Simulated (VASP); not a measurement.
Input of a VASP 6.6.1 run:

File INCAR:

```
SYSTEM = F
PREC = Accurate ; ENCUT = 600
EDIFF = 1E-6 ; ISMEAR = -1
SIGMA = 0.08 ; LREAL = .FALSE.
LASPH = .TRUE. ; NELM = 120
ALGO = Normal ; ISIF = 2
LWAVE = .FALSE. ; LCHARG = .TRUE.
GGA = PE ; LELF = .TRUE.
LVHAR = .TRUE. ; NBANDS = 10
GGA_COMPAT = .FALSE.
```

KPOINTS

```
regular mesh
0
G
  18 18 18
  0 0 0
```

Contents of POSCAR:

```
F
1.0
    0.0000000000      1.6539410142      1.6539410142
    1.6539410142      0.0000000000      1.6539410142
    1.6539410142      1.6539410142      0.0000000000
F
1
Direct
    0.0000000000      0.0000000000      0.0000000000
```

Potentials or basis: VASP PAW PBE potentials, release 64 (F).

Command:

```console
$ cat potpaw_PBE.64/F/POTCAR > POTCAR
$ mpirun -np 1 vasp_std > vasp.out
```

(1) Estimate the pressure.

(2) Predict the band gap on the k mesh.

Answers

(1) 7.6 GPa.

(2) zero (an odd number of electrons rules out a gap without spin polarisation).

Caveat: the cell stands under pressure; the nearest neighbours stand farther apart than a usual bond; an odd number of electrons without spin polarisation forces a metal; a magnetic or distorted state may lie lower.

Timing: the PBE single point behind this took 27 s (wall time) on one MPI rank of Intel Xeon (Emerald Rapids). The host was shared, so the time is rough.
